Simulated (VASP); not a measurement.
# ScSiIr3 (Pm-3m) in VASP: single point with PBE

Aim: the single point of ScSiIr3 with PBE.

All numbers are computed with VASP 6.6.1; they aren't measurements. Logs are shortened: lines on timing, memory, paths and dates and some standing lists are left out, and cuts for length are marked.

### 1 The cell of the first run

It takes space group Pm-3m (No. 221, cubic). Conventional cell: a = 4.165 Å, b = 4.165 Å, c = 4.165 Å, α = 90.00°, β = 90.00°, γ = 90.00°. Ir (site symmetry 4/mmm) has 2 Si at 2.08 Å within 2.8 Å. Sc (site symmetry m-3m) has 12 Ir at 2.95 Å and 8 Si at 3.61 Å within 3.9 Å. Si (site symmetry m-3m) has 6 Ir at 2.08 Å within 2.8 Å.

### 2 Single point, PBE

File INCAR:

```
SYSTEM = ScSiIr3
PREC = Accurate
ENCUT = 500
EDIFF = 1E-6
ISMEAR = -1
SIGMA = 0.1
LREAL = .False.
LASPH = .True.
NELM = 120
ALGO = Normal
ISIF = 2
LWAVE = .False.
LCHARG = .False.
GGA = PE
NBANDS = 29
GGA_COMPAT = .False.
```

File KPOINTS:

```
Automatic mesh
0
Gamma
  8 8 8
  0 0 0
```

File POSCAR:

```
ScSiIr3
1.0
    4.1651940000      0.0000000000      0.0000000000
    0.0000000000      4.1651940000      0.0000000000
    0.0000000000      0.0000000000      4.1651940000
Ir Sc Si
3 1 1
Direct
    0.0000000000      0.5000000000      0.5000000000
    0.5000000000      0.0000000000      0.5000000000
    0.5000000000      0.5000000000      0.0000000000
    0.0000000000      0.0000000000      0.0000000000
    0.5000000000      0.5000000000      0.5000000000
```

Potentials or basis: VASP PAW PBE potentials, release 64 (Ir, Sc_sv, Si).

Run with:

```bash
$ cat potpaw_PBE.64/Ir/POTCAR potpaw_PBE.64/Sc_sv/POTCAR potpaw_PBE.64/Si/POTCAR > POTCAR
$ mpirun -np 1 vasp_std > vasp.out
```

OUTCAR:

```text
SYSTEM = ScSiIr3
   PREC = Accurate
   ENCUT = 500
   EDIFF = 1E-6
   ISMEAR = -1
   LREAL = .False.
   LASPH = .True.
   NELM = 120
   ISIF = 2
   GGA = PE

 ion  position               nearest neighbor table
   1  0.000  0.500  0.500-   5 2.08   5 2.08   4 2.95   2 2.95   3 2.95   4 2.95   2 2.95   4 2.95
                             4 2.95   2 2.95   3 2.95   3 2.95   3 2.95   2 2.95
   2  0.500  0.000  0.500-   5 2.08   5 2.08   4 2.95   1 2.95   3 2.95   4 2.95   1 2.95   3 2.95
                             3 2.95   3 2.95   1 2.95   4 2.95   4 2.95   1 2.95
   3  0.500  0.500  0.000-   5 2.08   5 2.08   4 2.95   1 2.95   1 2.95   2 2.95   2 2.95   2 2.95
                             4 2.95   2 2.95   1 2.95   4 2.95   1 2.95   4 2.95
   4  0.000  0.000  0.000-   1 2.95   2 2.95   3 2.95   1 2.95   2 2.95   1 2.95   3 2.95   1 2.95
                             2 2.95   3 2.95   2 2.95   3 2.95
   5  0.500  0.500  0.500-   1 2.08   2 2.08   3 2.08   3 2.08   2 2.08   1 2.08

  LATTYP: Found a simple cubic cell.
 ALAT       =     4.1651940000

  Lattice vectors:

 A1 = (   4.1651940000,   0.0000000000,   0.0000000000)
 A2 = (   0.0000000000,   4.1651940000,   0.0000000000)
 A3 = (   0.0000000000,   0.0000000000,   4.1651940000)

Analysis of symmetry for initial positions (statically):
=====================================================================
 Subroutine PRICEL returns:
 Original cell was already a primitive cell.

 Routine SETGRP: Setting up the symmetry group for a
 simple cubic supercell.

 Subroutine GETGRP returns: Found 48 space group operations
 (whereof 48 operations were pure point group operations)
 out of a pool of 48 trial point group operations.

The static configuration has the point symmetry O_h .

Analysis of symmetry for dynamics (positions and initial velocities):
=====================================================================
 Subroutine PRICEL returns:
 Original cell was already a primitive cell.

 Routine SETGRP: Setting up the symmetry group for a
 simple cubic supercell.

 Subroutine GETGRP returns: Found 48 space group operations
 (whereof 48 operations were pure point group operations)
 out of a pool of 48 trial point group operations.

The dynamic configuration has the point symmetry O_h .

 Subroutine INISYM returns: Found 48 space group operations
 (whereof 48 operations are pure point group operations),
 and found     1 'primitive' translations

----------------------------------------------------------------------------------------

                                     Primitive cell

  volume of cell :      72.2613

  direct lattice vectors                    reciprocal lattice vectors
     4.165194000  0.000000000  0.000000000     0.240084856  0.000000000  0.000000000
     0.000000000  4.165194000  0.000000000     0.000000000  0.240084856  0.000000000
     0.000000000  0.000000000  4.165194000     0.000000000  0.000000000  0.240084856

  length of vectors
     4.165194000  4.165194000  4.165194000     0.240084856  0.240084856  0.240084856

  position of ions in fractional coordinates (direct lattice)
     0.000000000  0.500000000  0.500000000
     0.500000000  0.000000000  0.500000000
     0.500000000  0.500000000  0.000000000
     0.000000000  0.000000000  0.000000000
     0.500000000  0.500000000  0.500000000

  ion indices of the primitive-cell ions
   primitive index   ion index
                 1           1
                 2           2
                 3           3
                 4           4
                 5           5

----------------------------------------------------------------------------------------

 KPOINTS: Automatic mesh

Automatic generation of k-mesh.
 Grid dimensions read from file:
 generate k-points for:    8    8    8

 Generating k-lattice:

  Cartesian coordinates                     Fractional coordinates (reciprocal lattice)
     0.030010607  0.000000000  0.000000000     0.125000000  0.000000000  0.000000000
     0.000000000  0.030010607  0.000000000     0.000000000  0.125000000  0.000000000
     0.000000000  0.000000000  0.030010607     0.000000000  0.000000000  0.125000000

  Length of vectors
     0.030010607  0.030010607  0.030010607

  Shift w.r.t. Gamma in fractional coordinates (k-lattice)
     0.000000000  0.000000000  0.000000000

 Subroutine IBZKPT returns following result:
 ===========================================

 Found     35 irreducible k-points:

 Following reciprocal coordinates:
            Coordinates               Weight
  0.000000  0.000000  0.000000      1.000000
  0.125000  0.000000  0.000000      6.000000
  0.250000  0.000000  0.000000      6.000000
  0.375000  0.000000  0.000000      6.000000
  0.500000  0.000000  0.000000      3.000000
  0.125000  0.125000  0.000000     12.000000
[... 16 lines left out ...]
  0.375000  0.375000  0.125000     24.000000
  0.500000  0.375000  0.125000     24.000000
 [... further k-points ...]
   k-points           NKPTS =     35   k-points in BZ     NKDIM =     35   number of bands    NBANDS=     29
   number of dos      NEDOS =    301   number of ions     NIONS =      5
   total plane-waves  NPLWV =  27000
   dimension x,y,z NGX =    30 NGY =   30 NGZ =   30
   dimension x,y,z NGXF=    60 NGYF=   60 NGZF=   60
   ions per type =               3   1   1
   NGX,Y,Z   is equivalent  to a cutoff of  11.97, 11.97, 11.97 a.u.
   NGXF,Y,Z  is equivalent  to a cutoff of  23.95, 23.95, 23.95 a.u.
 SYSTEM =  ScSiIr3
   PREC   = accura    normal or accurate (medium, high low for compatibility)
   ISTART =      0    job   : 0-new  1-cont  2-samecut
   ICHARG =      2    charge: 1-file 2-atom 10-const
   ISPIN  =      1    spin polarized calculation?
   LNONCOLLINEAR =      F non collinear calculations
   LSORBIT =      F    spin-orbit coupling
   LASPH  =      T    aspherical Exc in radial PAW
   ENCUT  =  500.0 eV  36.75 Ry    6.06 a.u.   7.59  7.59  7.59*2*pi/ulx,y,z
   NELM   =    120;   NELMIN=  2; NELMDL= -5     # of ELM steps
   EDIFF  = 0.1E-05   stopping-criterion for ELM
   LREAL  =      F    real-space projection
   EDIFFG = 0.1E-04   stopping-criterion for IOM
   NSW    =      0    number of steps for IOM
   IBRION =     -1    ionic relax: 0-MD 1-quasi-New 2-CG
   NFREE  =      0    steps in history (QN), initial steepest desc. (CG)
   ISIF   =      2    stress and relaxation
   ISYM   =      2    0-nonsym 1-usesym 2-fastsym
   POTIM  = 0.5000    time-step for ionic-motion
   TEBEG  =    0.0;   TEEND  =   0.0 temperature during run
   PSTRESS=    0.0 pullay stress
   NELECT =      42.0000    total number of electrons
   NUPDOWN=      -1.0000    fix difference up-down
   EMIN   =  10.00;   EMAX   =-10.00  energy-range for DOS
   EFERMI =   0.00;   METHOD = LEGACY
   ISMEAR =    -1;   SIGMA  =   0.10  broadening in eV -4-tet -1-fermi 0-gaus
   EFERMI_NEDOS =   21; number of points for ismear=-14 and -15
   IALGO  =     38    algorithm
   IMIX   =      4    mixing-type and parameters
     AMIX     =   0.40;   BMIX     =  1.00
     AMIX_MAG =   1.60;   BMIX_MAG =  1.00
  volume/ion in A,a.u.               =      14.45        97.53
  Fermi-wavevector in a.u.,A,eV,Ry     =   1.366226  2.581794 25.396291  1.866575
  Thomas-Fermi vector in A             =   2.492386
   LORBIT       =      0    0 simple, 1 ext, 2 COOP (PROOUT), +10 PAW based schemes
   GGA     = PE    functional components
   LHFCALC =     F    Hartree Fock is set to
   AEXX    =    0.0000 exact exchange contribution
   IVDW    =     0    specifies the selected vdW correction
   LEPSILON=     F    determine dielectric tensor
   LRPA    =     F    only Hartree local field effects (RPA)
 non-spin polarized calculation
  energy-cutoff  :      500.00
  volume of cell :       72.26
 maximum number of plane-waves:      1856
   NGX = 15   NGY = 15   NGZ = 15

 number of electron      42.0000002 magnetization

 Free energy of the ion-electron system (eV)
  ---------------------------------------------------
  ext. energy  EPLUGINS =         0.00000000
  ---------------------------------------------------
  free energy    TOTEN  =       -36.76423178 eV

  energy without entropy =      -36.73333545  energy(sigma->0) =      -36.74878362

 E-fermi :   9.6916     XC(G=0): -12.8034

 val. band max:        9.6450101410   @ k =   0.1250   0.0000   0.0000
 cond. band min:       9.8224036875   @ k =   0.0000   0.0000   0.0000
 fundamental gap:      0.1773935465
 Fermi energy:         9.6915559405

 k-point     1 :       0.0000    0.0000    0.0000
  band No.  band energies     occupation
      1     -40.5986      2.00000
      2     -19.2089      2.00000
      3     -19.2089      2.00000
      4     -19.2089      2.00000
      5      -4.4418      2.00000
      6       2.1743      2.00000
[... 21 lines left out ...]
     28      12.7891      0.00000
     29      15.4606      0.00000

 k-point     2 :       0.1250    0.0000    0.0000
  band No.  band energies     occupation
      1     -40.5984      2.00000
      2     -19.2131      2.00000
      3     -19.2094      2.00000
      4     -19.2094      2.00000
      5      -4.2920      2.00000
      6       2.3098      2.00000
[... 21 lines left out ...]
     28      12.7828      0.00000
     29      15.0469      0.00000

 k-point     3 :       0.2500    0.0000    0.0000
  band No.  band energies     occupation
      1     -40.5979      2.00000
      2     -19.2230      2.00000
      3     -19.2107      2.00000
      4     -19.2107      2.00000
      5      -3.8812      2.00000
      6       2.6057      2.00000
[... 21 lines left out ...]
     28      12.7693      0.00000
     29      14.1044      0.00000

 k-point     4 :       0.3750    0.0000    0.0000
  band No.  band energies     occupation
      1     -40.5974      2.00000
      2     -19.2329      2.00000
      3     -19.2120      2.00000
      4     -19.2120      2.00000
      5      -3.3616      2.00000
      6       1.9909      2.00000
[... 597 lines left out ...]
     28      13.3196      0.00000
     29      14.1228      0.00000

 k-point    23 :       0.3750    0.3750    0.1250
  band No.  band energies     occupation
      1     -40.5966      2.00000
      2     -19.2288      2.00000
      3     -19.2259      2.00000
      4     -19.2159      2.00000
      5      -2.0457      2.00000
      6       1.1776      2.00000
[... 21 lines left out ...]
     28      13.4363      0.00000
     29      13.7915      0.00000

 k-point    24 :       0.5000    0.3750    0.1250
  band No.  band energies     occupation
      1     -40.5965      2.00000
      2     -19.2298      2.00000
      3     -19.2265      2.00000
      4     -19.2162      2.00000
      5      -1.6987      2.00000
      6       0.8124      2.00000
[... 21 lines left out ...]
     28      13.3701      0.00000
     29      13.9834      0.00000

 [... further k-points ...]

------------------------ aborting loop because EDIFF is reached ----------------------------------------

  FORCE on cell =-STRESS in cart. coord.  units (eV):
  Direction    XX          YY          ZZ          XY          YZ          ZX
  --------------------------------------------------------------------------------------
  -------------------------------------------------------------------------------------
  Total       22.8069679     22.8069679     22.8069679      0.0000000      0.0000000      0.0000000
  in kB      505.6761040    505.6761040    505.6761040      0.0000000      0.0000000      0.0000000
  external PRESSURE =     505.6761040 kB  Pullay stress =       0.0000000 kB

 VOLUME and BASIS-vectors are now :
 -----------------------------------------------------------------------------
  energy-cutoff  :      500.00
  volume of cell :       72.26
      direct lattice vectors                 reciprocal lattice vectors
     4.165194000  0.000000000  0.000000000     0.240084856  0.000000000  0.000000000
     0.000000000  4.165194000  0.000000000     0.000000000  0.240084856  0.000000000
     0.000000000  0.000000000  4.165194000     0.000000000  0.000000000  0.240084856

 POSITION                                       TOTAL-FORCE (eV/Angst)
 -----------------------------------------------------------------------------------
      0.00000      2.08260      2.08260         0.000000      0.000000      0.000000
      2.08260      0.00000      2.08260         0.000000      0.000000      0.000000
      2.08260      2.08260      0.00000         0.000000      0.000000      0.000000
      0.00000      0.00000      0.00000         0.000000      0.000000      0.000000
      2.08260      2.08260      2.08260         0.000000      0.000000      0.000000
 -----------------------------------------------------------------------------------
    total drift:                                0.000000      0.000000     -0.000000

  FREE ENERGIE OF THE ION-ELECTRON SYSTEM (eV)
  ---------------------------------------------------
  free  energy   TOTEN  =       -36.7642317806 eV

  energy  without entropy=      -36.7333354508  energy(sigma->0) =      -36.74878362
```

Wall time 53 s (1 thread of Intel Xeon 8481C, shared host); peak memory 0.22 GiB.

Results:

```
Free energy            : -36.7642 eV
Pressure               : 50.6 GPa
Band gap on the k mesh : zero (bands 21 and 22 overlap by 0.26 eV)
```

Caveat: the cell stands under pressure; spin-orbit coupling is left out, which moves the levels of the heavy elements.

The gap in the log of VASP goes by the Fermi energy; the results here count the filled bands.